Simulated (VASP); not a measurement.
# ScAl3 (Pmmm) in VASP: further runs

ScAl3 is run at these levels: PBEsol; tasks: single point.

Everything below comes from runs of VASP 6.6.1. Logs are shortened: lines on timing, memory, paths and dates and some standing lists are left out, and cuts for length are marked.

### 1 The cell of the first run

Symmetry: Pmmm, No. 47, orthorhombic system. The conventional cell has a = 3.949 Å, b = 4.071 Å, c = 4.193 Å, α = 90.00°, β = 90.00°, γ = 90.00°. Sc (site symmetry mmm) has 12 Al at 2.84 to 2.92 Å within 3.7 Å. Al (site symmetry mmm) has 8 Al at 2.84 to 2.88 Å and 4 Sc at 2.92 Å within 3.7 Å. Al (site symmetry mmm) has 4 Sc at 2.84 Å and 8 Al at 2.88 to 2.92 Å within 3.7 Å. Within 3.7 Å of Al (site symmetry mmm) lie 8 Al at 2.84 to 2.92 Å and 4 Sc at 2.88 Å.

### 2 Single point, PBEsol (strain +0.0300 x Voigt [1, -1, 0, 0, 0, 0])

The input, INCAR:

```
PREC = Accurate ; ENCUT = 520
EDIFF = 1E-7 ; ISMEAR = 0
SIGMA = 0.15 ; LREAL = F
LASPH = T ; NELM = 60
ALGO = Fast ; ISIF = 2
LWAVE = F ; LCHARG = F
GGA = PS ; NBANDS = 18
```

The input, KPOINTS:

```
regular mesh
0
Gamma
  12 12 12
```

The input, POSCAR:

```
ScAl3
1.0
    4.1934375748      0.0000000000      0.0000000000
    0.0000000000      3.9491596578      0.0000000000
    0.0000000000      0.0000000000      4.0712986163
Sc Al
1 3
Direct
    0.0000000000      0.0000000000      0.0000000000
    0.5000000000      0.0000000000      0.5000000000
    0.0000000000      0.5000000000      0.5000000000
    0.5000000000      0.5000000000      0.0000000000
```

Potentials or basis: VASP PAW PBE potentials, release 64 (Sc_sv, Al).

The run is started by

```
$ cat potpaw_PBE.64/Sc_sv/POTCAR potpaw_PBE.64/Al/POTCAR > POTCAR
$ mpirun -np 1 vasp_std > vasp.out
```

OUTCAR:

```text
PREC = Accurate
   ENCUT = 520
   EDIFF = 1E-7
   ISMEAR = 0
   LREAL = F
   LASPH = T
   NELM = 60
   ISIF = 2
   GGA = PS

 ion  position               nearest neighbor table
   1  0.000  0.000  0.000-   3 2.84   3 2.84   3 2.84   3 2.84   4 2.88   4 2.88   4 2.88   4 2.88
                             2 2.92   2 2.92   2 2.92   2 2.92
   2  0.500  0.000  0.500-   4 2.84   4 2.84   4 2.84   4 2.84   3 2.88   3 2.88   3 2.88   3 2.88
                             1 2.92   1 2.92   1 2.92   1 2.92
   3  0.000  0.500  0.500-   1 2.84   1 2.84   1 2.84   1 2.84   2 2.88   2 2.88   2 2.88   2 2.88
                             4 2.92   4 2.92   4 2.92   4 2.92
   4  0.500  0.500  0.000-   2 2.84   2 2.84   2 2.84   2 2.84   1 2.88   1 2.88   1 2.88   1 2.88
                             3 2.92   3 2.92   3 2.92   3 2.92

  LATTYP: Found a simple orthorhombic cell.
 ALAT       =     3.9491596578
 B/A-ratio  =     1.0309278351
 C/A-ratio  =     1.0618556701

  Lattice vectors:

 A1 = (   0.0000000000,   3.9491596578,   0.0000000000)
 A2 = (   0.0000000000,   0.0000000000,   4.0712986163)
 A3 = (   4.1934375748,   0.0000000000,   0.0000000000)

Analysis of symmetry for initial positions (statically):
=====================================================================
 Subroutine PRICEL returns:
 Original cell was already a primitive cell.

 Routine SETGRP: Setting up the symmetry group for a
 simple orthorhombic supercell.

 Subroutine GETGRP returns: Found  8 space group operations
 (whereof  8 operations were pure point group operations)
 out of a pool of  8 trial point group operations.

The static configuration has the point symmetry D_2h.

Analysis of symmetry for dynamics (positions and initial velocities):
=====================================================================
 Subroutine PRICEL returns:
 Original cell was already a primitive cell.

 Routine SETGRP: Setting up the symmetry group for a
 simple orthorhombic supercell.

 Subroutine GETGRP returns: Found  8 space group operations
 (whereof  8 operations were pure point group operations)
 out of a pool of  8 trial point group operations.

The dynamic configuration has the point symmetry D_2h.

 Subroutine INISYM returns: Found  8 space group operations
 (whereof  8 operations are pure point group operations),
 and found     1 'primitive' translations

----------------------------------------------------------------------------------------

                                     Primitive cell

  volume of cell :      67.4230

  direct lattice vectors                    reciprocal lattice vectors
     4.193437575  0.000000000  0.000000000     0.238467840  0.000000000  0.000000000
     0.000000000  3.949159658  0.000000000     0.000000000  0.253218428  0.000000000
     0.000000000  0.000000000  4.071298616     0.000000000  0.000000000  0.245621875

  length of vectors
     4.193437575  3.949159658  4.071298616     0.238467840  0.253218428  0.245621875

  position of ions in fractional coordinates (direct lattice)
     0.000000000  0.000000000  0.000000000
     0.500000000  0.000000000  0.500000000
     0.000000000  0.500000000  0.500000000
     0.500000000  0.500000000  0.000000000

  ion indices of the primitive-cell ions
   primitive index   ion index
                 1           1
                 2           2
                 3           3
                 4           4

----------------------------------------------------------------------------------------

 KPOINTS: regular mesh

Automatic generation of k-mesh.
 Grid dimensions read from file:
 generate k-points for:   12   12   12

 Generating k-lattice:

  Cartesian coordinates                     Fractional coordinates (reciprocal lattice)
     0.019872320  0.000000000  0.000000000     0.083333333  0.000000000  0.000000000
     0.000000000  0.021101536  0.000000000     0.000000000  0.083333333  0.000000000
     0.000000000  0.000000000  0.020468490     0.000000000  0.000000000  0.083333333

  Length of vectors
     0.019872320  0.021101536  0.020468490

  Shift w.r.t. Gamma in fractional coordinates (k-lattice)
     0.000000000  0.000000000  0.000000000

 Subroutine IBZKPT returns following result:
 ===========================================

 Found    343 irreducible k-points:

 Following reciprocal coordinates:
            Coordinates               Weight
  0.000000  0.000000  0.000000      1.000000
  0.083333  0.000000  0.000000      2.000000
  0.166667  0.000000  0.000000      2.000000
  0.250000  0.000000  0.000000      2.000000
  0.333333  0.000000  0.000000      2.000000
  0.416667  0.000000  0.000000      2.000000
[... 16 lines left out ...]
  0.083333  0.250000  0.000000      4.000000
  0.166667  0.250000  0.000000      4.000000
 [... further k-points ...]
   k-points           NKPTS =    343   k-points in BZ     NKDIM =    343   number of bands    NBANDS=     18
   number of dos      NEDOS =    301   number of ions     NIONS =      4
   total plane-waves  NPLWV =  28800
   dimension x,y,z NGX =    32 NGY =   30 NGZ =   30
   dimension x,y,z NGXF=    64 NGYF=   60 NGZF=   60
   ions per type =               1   3
   NGX,Y,Z   is equivalent  to a cutoff of  12.69, 12.63, 12.25 a.u.
   NGXF,Y,Z  is equivalent  to a cutoff of  25.37, 25.26, 24.50 a.u.
 SYSTEM =  unknown system
   PREC   = accura    normal or accurate (medium, high low for compatibility)
   ISTART =      0    job   : 0-new  1-cont  2-samecut
   ICHARG =      2    charge: 1-file 2-atom 10-const
   ISPIN  =      1    spin polarized calculation?
   LNONCOLLINEAR =      F non collinear calculations
   LSORBIT =      F    spin-orbit coupling
   LASPH  =      T    aspherical Exc in radial PAW
   ENCUT  =  520.0 eV  38.22 Ry    6.18 a.u.   7.80  7.34  7.57*2*pi/ulx,y,z
   NELM   =     60;   NELMIN=  2; NELMDL= -5     # of ELM steps
   EDIFF  = 0.1E-06   stopping-criterion for ELM
   LREAL  =      F    real-space projection
   EDIFFG = 0.1E-05   stopping-criterion for IOM
   NSW    =      0    number of steps for IOM
   IBRION =     -1    ionic relax: 0-MD 1-quasi-New 2-CG
   NFREE  =      0    steps in history (QN), initial steepest desc. (CG)
   ISIF   =      2    stress and relaxation
   ISYM   =      2    0-nonsym 1-usesym 2-fastsym
   POTIM  = 0.5000    time-step for ionic-motion
   TEBEG  =    0.0;   TEEND  =   0.0 temperature during run
   PSTRESS=    0.0 pullay stress
   NELECT =      20.0000    total number of electrons
   NUPDOWN=      -1.0000    fix difference up-down
   EMIN   =  10.00;   EMAX   =-10.00  energy-range for DOS
   EFERMI =   0.00;   METHOD = LEGACY
   ISMEAR =     0;   SIGMA  =   0.15  broadening in eV -4-tet -1-fermi 0-gaus
   EFERMI_NEDOS =   21; number of points for ismear=-14 and -15
   IALGO  =     68    algorithm
   IMIX   =      4    mixing-type and parameters
     AMIX     =   0.40;   BMIX     =  1.00
     AMIX_MAG =   1.60;   BMIX_MAG =  1.00
  volume/ion in A,a.u.               =      16.86       113.75
  Fermi-wavevector in a.u.,A,eV,Ry     =   1.091815  2.063230 16.218948  1.192059
  Thomas-Fermi vector in A             =   2.228067
   LORBIT       =      0    0 simple, 1 ext, 2 COOP (PROOUT), +10 PAW based schemes
   GGA     = PS    functional components
   LHFCALC =     F    Hartree Fock is set to
   AEXX    =    0.0000 exact exchange contribution
   IVDW    =     0    specifies the selected vdW correction
   LEPSILON=     F    determine dielectric tensor
   LRPA    =     F    only Hartree local field effects (RPA)
 non-spin polarized calculation
 RMM-DIIS sequential band-by-band and
 Gauss-broadening in eV      SIGMA  =   0.15
  energy-cutoff  :      520.00
  volume of cell :       67.42
 maximum number of plane-waves:      1838
 NGX is ok and might be reduce to    32

 number of electron      20.0000000 magnetization

 Free energy of the ion-electron system (eV)
  ---------------------------------------------------
  ext. energy  EPLUGINS =         0.00000000
  ---------------------------------------------------
  free energy    TOTEN  =       -20.71582359 eV

  energy without entropy =      -20.70023144  energy(sigma->0) =      -20.70802752

 E-fermi :   7.3161     XC(G=0): -10.5500

 val. band max:        7.3150479440   @ k =   0.2500   0.5000   0.0000
 cond. band min:       7.3300590010   @ k =   0.0833   0.1667   0.2500
 fundamental gap:      0.0150110571
 Fermi energy:         7.3161386868

 k-point     1 :       0.0000    0.0000    0.0000
  band No.  band energies     occupation
      1     -41.3855      2.00000
      2     -20.2092      2.00000
      3     -20.1899      2.00000
      4     -20.1674      2.00000
      5      -2.7710      2.00000
      6       4.3979      2.00000
[... 10 lines left out ...]
     17      12.6111      0.00000
     18      12.8035      0.00000

 k-point     2 :       0.0833    0.0000    0.0000
  band No.  band energies     occupation
      1     -41.3854      2.00000
      2     -20.2110      2.00000
      3     -20.1897      2.00000
      4     -20.1673      2.00000
      5      -2.7101      2.00000
      6       3.7824      2.00000
[... 10 lines left out ...]
     17      12.6142      0.00000
     18      12.8397      0.00000

 k-point     3 :       0.1667    0.0000    0.0000
  band No.  band energies     occupation
      1     -41.3853      2.00000
      2     -20.2159      2.00000
      3     -20.1894      2.00000
      4     -20.1669      2.00000
      5      -2.5288      2.00000
      6       2.8569      2.00000
[... 10 lines left out ...]
     17      12.5126      0.00000
     18      12.7380      0.00000

 k-point     4 :       0.2500    0.0000    0.0000
  band No.  band energies     occupation
      1     -41.3850      2.00000
      2     -20.2226      2.00000
      3     -20.1889      2.00000
      4     -20.1665      2.00000
      5      -2.2317      2.00000
      6       1.9274      2.00000
[... 10 lines left out ...]
     17      12.3780      0.00000
     18      12.7291      0.00000

 k-point     5 :       0.3333    0.0000    0.0000
  band No.  band energies     occupation
      1     -41.3848      2.00000
      2     -20.2293      2.00000
      3     -20.1884      2.00000
      4     -20.1660      2.00000
      5      -1.8296      2.00000
      6       1.0555      2.00000
[... 10 lines left out ...]
     17      11.9345      0.00000
     18      13.0424      0.00000

 k-point     6 :       0.4167    0.0000    0.0000
  band No.  band energies     occupation
      1     -41.3846      2.00000
      2     -20.2342      2.00000
      3     -20.1880      2.00000
      4     -20.1657      2.00000
      5      -1.3559      2.00000
      6       0.2944      2.00000
[... 10 lines left out ...]
     17      11.6001      0.00000
     18      12.9278      0.00000

 k-point     7 :       0.5000    0.0000    0.0000
  band No.  band energies     occupation
      1     -41.3845      2.00000
      2     -20.2360      2.00000
      3     -20.1879      2.00000
      4     -20.1655      2.00000
      5      -1.0327      2.00000
      6      -0.1255      2.00000
[... 10 lines left out ...]
     17      11.4766      0.00000
     18      12.8928      0.00000

 k-point     8 :       0.0000    0.0833    0.0000
  band No.  band energies     occupation
      1     -41.3854      2.00000
      2     -20.2089      2.00000
      3     -20.1896      2.00000
      4     -20.1705      2.00000
      5      -2.7020      2.00000
      6       4.3245      2.00000
[... 10 lines left out ...]
     17      12.6837      0.00000
     18      12.7417      0.00000
[... 229 lines left out ...]
     17      12.1127      0.00000
     18      13.3767      0.00000

 k-point    20 :       0.4167    0.1667    0.0000
  band No.  band energies     occupation
      1     -41.3841      2.00000
      2     -20.2326      2.00000
      3     -20.1871      2.00000
      4     -20.1769      2.00000
      5      -1.1151      2.00000
      6       0.5524      2.00000
[... 10 lines left out ...]
     17      12.0637      0.00000
     18      13.2557      0.00000

 k-point    21 :       0.5000    0.1667    0.0000
  band No.  band energies     occupation
      1     -41.3840      2.00000
      2     -20.2344      2.00000
      3     -20.1870      2.00000
      4     -20.1768      2.00000
      5      -0.8112      2.00000
      6       0.1529      2.00000
[... 10 lines left out ...]
     17      11.9864      0.00000
     18      13.3014      0.00000

 k-point    22 :       0.0000    0.2500    0.0000
  band No.  band energies     occupation
      1     -41.3844      2.00000
      2     -20.2071      2.00000
      3     -20.1908      2.00000
      4     -20.1879      2.00000
      5      -2.1580      2.00000
      6       2.4267      2.00000
[... 10 lines left out ...]
     17      12.4884      0.00000
     18      13.6002      0.00000

 k-point    23 :       0.0833    0.2500    0.0000
  band No.  band energies     occupation
      1     -41.3844      2.00000
      2     -20.2089      2.00000
      3     -20.1906      2.00000
      4     -20.1878      2.00000
      5      -2.0996      2.00000
      6       2.4730      2.00000
[... 10 lines left out ...]
     17      12.3851      0.00000
     18      13.4685      0.00000

 k-point    24 :       0.1667    0.2500    0.0000
  band No.  band energies     occupation
      1     -41.3842      2.00000
      2     -20.2136      2.00000
      3     -20.1901      2.00000
      4     -20.1874      2.00000
      5      -1.9260      2.00000
      6       2.6051      2.00000
[... 10 lines left out ...]
     17      11.9789      0.00000
     18      12.8840      0.00000

 [... further k-points ...]

------------------------ aborting loop because EDIFF is reached ----------------------------------------

  FORCE on cell =-STRESS in cart. coord.  units (eV):
  Direction    XX          YY          ZZ          XY          YZ          ZX
  --------------------------------------------------------------------------------------
  -------------------------------------------------------------------------------------
  Total       -1.7167903      1.9926723      0.2608026      0.0000000      0.0000000      0.0000000
  in kB      -40.7962265     47.3520327      6.1974738      0.0000000      0.0000000      0.0000000
  external PRESSURE =       4.2510934 kB  Pullay stress =       0.0000000 kB

 VOLUME and BASIS-vectors are now :
 -----------------------------------------------------------------------------
  energy-cutoff  :      520.00
  volume of cell :       67.42
      direct lattice vectors                 reciprocal lattice vectors
     4.193437575  0.000000000  0.000000000     0.238467840  0.000000000  0.000000000
     0.000000000  3.949159658  0.000000000     0.000000000  0.253218428  0.000000000
     0.000000000  0.000000000  4.071298616     0.000000000  0.000000000  0.245621875

 POSITION                                       TOTAL-FORCE (eV/Angst)
 -----------------------------------------------------------------------------------
      0.00000      0.00000      0.00000         0.000000      0.000000      0.000000
      2.09672      0.00000      2.03565         0.000000      0.000000      0.000000
      0.00000      1.97458      2.03565         0.000000      0.000000      0.000000
      2.09672      1.97458      0.00000         0.000000      0.000000      0.000000
 -----------------------------------------------------------------------------------
    total drift:                                0.000000      0.000000      0.000000

  FREE ENERGIE OF THE ION-ELECTRON SYSTEM (eV)
  ---------------------------------------------------
  free  energy   TOTEN  =       -20.7158235923 eV

  energy  without entropy=      -20.7002314441  energy(sigma->0) =      -20.70802752
```

Run time: 4.7 min. Hardware: 1 thread of AMD EPYC 9R45 (Zen 5), shared host; peak memory 0.44 GiB.

Results:

```
Free energy            : -20.7158 eV
Pressure               : 0.4 GPa
Band gap on the k mesh : zero (bands 10 and 11 overlap by 3.77 eV)
```

Caveat: the cell differs from its parent crystal (strain +0.0300 x Voigt [1, -1, 0, 0, 0, 0]); the stress differs along the axes, from -4 to 5 GPa; the PAW data sets were made with another functional, which shifts forces and pressure a little.

### 3 Single point, PBEsol (strain -0.0200 x Voigt [1, -1, 0, 0, 0, 0])

The input, INCAR:

```
  ALGO = Fast
  EDIFF = 1E-7
  ENCUT = 520
  GGA = PS
  ISIF = 2
  ISMEAR = 0
  LASPH = True
  LCHARG = False
  LREAL = False
  LWAVE = False
  NBANDS = 18
  NELM = 60
  PREC = Accurate
  SIGMA = 0.15
```

The input, KPOINTS:

```
k-points
0
Gamma
  12 12 12
```

Edit POSCAR of step 2 so:

```diff
@@ -2,4 +2,4 @@
 1.0
-    4.1934375748      0.0000000000      0.0000000000
-    0.0000000000      3.9491596578      0.0000000000
+    3.9898726440      0.0000000000      0.0000000000
+    0.0000000000      4.1527245886      0.0000000000
     0.0000000000      0.0000000000      4.0712986163
```

Potentials or basis: VASP PAW PBE potentials, release 64 (Sc_sv, Al).

The run is started by

```
$ cat potpaw_PBE.64/Sc_sv/POTCAR potpaw_PBE.64/Al/POTCAR > POTCAR
$ mpirun -np 1 vasp_std > vasp.out
```

Run time: 4.7 min. Hardware: 1 thread of AMD EPYC 9R45 (Zen 5), shared host; peak memory 0.44 GiB.

Results (log left out):

```
Free energy            : -20.7470 eV
Pressure               : 0.3 GPa
Band gap on the k mesh : zero (bands 10 and 11 overlap by 3.85 eV)
```

Stress tensor (GPa, compression positive):
```
 3.19  0.00  0.00
 0.00 -2.73  0.00
 0.00  0.00  0.37
```

Levels at points of the mesh, in eV from the Fermi level:
```tsv
k point	band 6	band 7	band 8	band 9	band 10	band 11	band 12	band 13	band 14	band 15
(0.00, 0.00, 0.00)	-2.83	-2.47	-2.08	-1.81	-1.52	1.22	1.23	1.31	1.37	4.87
(0.50, 0.00, 0.00)	-7.31	-1.91	-1.71	-1.58	0.77	0.81	1.05	1.38	1.63	2.42
(0.00, 0.50, 0.00)	-7.42	-1.77	-1.54	-1.46	0.98	1.00	1.26	1.46	1.66	1.95
(0.50, 0.50, 0.00)	-5.69	-5.59	-4.40	-0.61	-0.49	1.21	1.37	2.01	2.60	3.41
(0.00, 0.00, 0.50)	-7.37	-1.95	-1.52	-1.51	0.72	0.78	1.28	1.57	1.65	2.18
(0.50, 0.00, 0.50)	-5.57	-5.52	-4.40	-0.71	-0.65	1.03	1.13	2.15	2.65	3.21
(0.00, 0.50, 0.50)	-5.76	-5.71	-4.40	-0.44	-0.38	1.41	1.61	1.97	2.43	3.69
(0.50, 0.50, 0.50)	-4.81	-4.79	-4.52	-3.05	-2.96	-2.87	0.93	2.54	2.74	4.05
```

Caveat: the cell differs from its parent crystal (strain -0.0200 x Voigt [1, -1, 0, 0, 0, 0]); the stress differs along the axes, from -3 to 3 GPa; the PAW data sets were made with another functional, which shifts forces and pressure a little.
